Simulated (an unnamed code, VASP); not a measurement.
# One calculation of K2S, two programs

```
S K
1.0
     0.00000    3.70276    3.70276
     3.70276    0.00000    3.70276
     3.70276    3.70276    0.00000
S K
1 2
Direct
  0.00000 0.00000 0.00000
  0.25000 0.25000 0.25000
  0.75000 0.75000 0.75000
```

Alike in both runs: task single point; functional PBE-based screened hybrid with a share of 0.2 of exact exchange and HFSCREEN = 0.5; k mesh 4 × 4 × 4; no spin polarisation.

```csv
,VASP,unnamed code
version,VASP 6.6.1,unnamed code
potentials or method,"VASP PAW PBE potentials, release 64 (S, K_sv)",plane waves
plane-wave cutoff (eV),400,420
occupations,"gaussian, width 0.01 eV",fixed
valence electrons in the cell,24,24
```

|  | VASP | unnamed code | unnamed code less VASP |
| --- | --- | --- | --- |
| gap on the k mesh at the Fermi level (eV) | 2.72 | 2.72 | +0.002 |
| pressure (GPa) | 0.3 | 0.3 | -0.06 |

VASP's potentials were made for PBE, not for PBE-based screened hybrid. The unnamed code's warnings: stress exchange threshold loose, stress scf threshold loose.

How long it took:

|  | VASP | unnamed code |
| --- | --- | --- |
| wall time | not given | 12 s |
| run on | 1 core | 4 threads |
| processor | virtual AMD Turin | AMD EPYC 7R43 (Zen 3) |
| launch command | `mpirun -np 1 vasp_std > vasp.out` | `dft run input.yaml --threads 4 --pin off --max-ram 3686MiB --backend cpu --events-out ev --progress --plain --runs-dir out` |

Each time is that of a single run on a host shared with other jobs, which can slow it. A run may also have computed things that aren't shown. The unnamed code was a development build.
